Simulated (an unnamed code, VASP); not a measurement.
**Li12NO in VASP and in the unnamed code**

INCAR

```
SYSTEM = Li12NO
PREC     = Accurate       ! precision mode
ENCUT    = 520            ! plane-wave cutoff, eV
EDIFF    = 1E-6           ! SCF threshold, eV
ISMEAR   = 0              ! smearing method
SIGMA    = 0.1            ! smearing width, eV
LREAL    = .False.        ! projectors in reciprocal space
LASPH    = .True.         ! aspherical terms in the spheres
NELM     = 150            ! most SCF steps
ALGO     = Normal         ! electronic algorithm
ISIF     = 2              ! what is computed and relaxed
LWAVE    = .False.        ! write WAVECAR
LCHARG   = .False.        ! write CHGCAR
ISPIN    = 2              ! spin polarisation
MAGMOM   = 0 0 0 0 0 0 0 0 0 0 0 0 1 0 ! initial moments
LORBIT   = 11             ! projections on sites
LDIPOL   = .True.       
IDIPOL   = 3            
DIPOL    = 0.5 0.5 0.313
GGA      = PE             ! functional
NBANDS   = 40             ! bands
KPAR     = 4
```

KPOINTS

```
regular mesh
0
Gamma
  5 5 1
  0 0 0
```

POSCAR

```
Li12NO
1.0
    5.9451735978      0.0000000000      0.0000000000
   -1.9817245326      5.6051634218      0.0000000000
    0.0000000000      0.0000000000     22.6831262891
Li N O
12 1 1
Direct
    0.2500000000      0.2500000000      0.1763425354
    0.2500000000      0.7500000000      0.1763425354
    0.7500000000      0.2500000000      0.1763425354
    0.7500000000      0.7500000000      0.1763425354
    0.0000000000      0.0000000000      0.2794233694
    0.0000000000      0.5000000000      0.2794233694
    0.5000000000      0.0000000000      0.2794233694
    0.5000000000      0.5000000000      0.2794233694
    0.2500000000      0.2500000000      0.3828011262
    0.2500000000      0.7500000000      0.3828011262
    0.7500000000      0.2500000000      0.3828011262
    0.7500000000      0.7500000000      0.3828011262
    0.9166666667      0.5833333333      0.4890475038
    1.0026111694      0.6692778360      0.5340990528
```

Input for the unnamed code:

```yaml
crystal:
  lattice:
    - [5.9451735978, 0.0, 0.0]
    - [-1.9817245326, 5.6051634218, 0.0]
    - [0.0, 0.0, 22.6831262891]
  atoms:
    - { symbol: Li, position: [0.25, 0.25, 0.1763425354] }
    - { symbol: Li, position: [0.25, 0.75, 0.1763425354] }
    - { symbol: Li, position: [0.75, 0.25, 0.1763425354] }
    - { symbol: Li, position: [0.75, 0.75, 0.1763425354] }
    - { symbol: Li, position: [0.0, 0.0, 0.2794233694] }
    - { symbol: Li, position: [0.0, 0.5, 0.2794233694] }
    - { symbol: Li, position: [0.5, 0.0, 0.2794233694] }
    - { symbol: Li, position: [0.5, 0.5, 0.2794233694] }
    - { symbol: Li, position: [0.25, 0.25, 0.3828011262] }
    - { symbol: Li, position: [0.25, 0.75, 0.3828011262] }
    - { symbol: Li, position: [0.75, 0.25, 0.3828011262] }
    - { symbol: Li, position: [0.75, 0.75, 0.3828011262] }
    - { symbol: "N", position: [0.9166666667, 0.5833333333, 0.4890475038], spin: 1.0 }
    - { symbol: O, position: [1.0026111694, 0.669277836, 0.5340990528] }
basis:
  ecutwfc: 420
kpoints:
  mp_grid: { grid: [5, 5, 1] }
hamiltonian:
  xc: pbe
scf:
  occupations: { method: gaussian, width: 0.1 }
output:
  forces: true
  eigenvalues: true
  populations: true
magnetization:
  spin_polarized: true
efield:
  axis: 3
  dipole_correction: true
  ramp_width: 0.04
```

Alike in both runs: task single point; functional PBE; k mesh 5 × 5 × 1; occupations gaussian, width 0.1 eV; collinear spin.

|  | VASP | unnamed code |
| --- | --- | --- |
| version | VASP 6.6.1 | unnamed code |
| potentials or method | VASP PAW PBE potentials, release 64 (Li_sv, N, O) | scalar-relativistic, plane waves, PAW |
| plane-wave cutoff (eV) | 520 | 420 |
| valence electrons in the cell | 47 | 47 |

The unnamed code gave:

| Quantity | Value |
| --- | --- |
| gap on the k mesh at the Fermi level (eV) | none |
| rms of the force components (eV/Å) | 0.170 |
| net moment per atom (μB) | 0.11 |
| size of the moment on the site where the two differ most (μB) | 0.28 |

Problem. What did VASP give for the same quantities?

Solution. gap on the k mesh at the Fermi level (eV): none; rms of the force components (eV/Å): 0.248; net moment per atom (μB): 0.00; size of the moment on the site where the two differ most (μB): 0.00.

The net moments are unlike, so the other rows may belong to different states. Site moments also hang on the region over which each program counts them. Atom by atom the forces differ by 0.093 eV/Å (rms over components). A gap of «none» marks a metal or a gap that the smearing closes.

Noted on VASP's run: the cutoff is under 1.25 times that of the potentials, so the pressure is a little rough; the standard files for N, O and F lose accuracy on very short bonds.

Run times:

- unnamed code: 38 s of wall time on 4 threads of an Arm Neoverse V1, started by `dft run input.yaml --threads 4 --pin off --max-ram 12288MiB --backend cpu --events-out ev --progress --plain --runs-dir out`.

Each run was timed once on a shared host, so it is rough. A run may also have computed things that aren't shown. The unnamed code was a development build.
